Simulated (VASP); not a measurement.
A run of VASP 6.6.1 is set up as follows.

Contents of INCAR:

```
SYSTEM = Zn4O
ALGO = Normal
EDIFF = 1E-6
ENCUT = 520
GGA = PE
ISIF = 2
ISMEAR = 0
LASPH = .True.
LCHARG = .False.
LREAL = .False.
LWAVE = .False.
NBANDS = 35
NELM = 100
PREC = Accurate
SIGMA = 0.1
```

File KPOINTS:

```
k-points
0
Gamma
  12 12 4
  0 0 0
```

POSCAR

```
Zn4O
1.0
    2.9719695168      0.0000000000      0.0000000000
   -1.4859847584      2.5738011008      0.0000000000
    0.0000000000      0.0000000000      8.8315155053
Zn O
4 1
Direct
    0.6666666667      0.3333333333      0.8498969112
    0.3333333333      0.6666666667      0.1501030888
    0.3333333333      0.6666666667      0.6166810594
    0.6666666667      0.3333333333      0.3833189406
    0.0000000000      0.0000000000      0.0000000000
```

Potentials or basis: VASP PAW PBE potentials, release 64 (Zn, O).

Launch:

```bash
$ cat potpaw_PBE.64/Zn/POTCAR potpaw_PBE.64/O/POTCAR > POTCAR
$ mpirun -np 1 vasp_std > vasp.out
```

Task: Estimate the band gap on the k mesh.

Result: Zero (bands 27 and 28 overlap by 1.33 eV).

Task: What does it give for the pressure?

Result: 0.4 GPa.

Task: Estimate the largest force.

Result: 0.035 eV/Å.

Stress tensor (GPa, compression positive):
```
0.38 0.00 0.00
0.00 0.38 0.00
0.00 0.00 0.56
```

The PBE single point behind this (5 atoms in its input) took 2.7 min of wall time on one MPI rank of AMD EPYC 7R13 (Zen 3). The host was shared with other jobs.
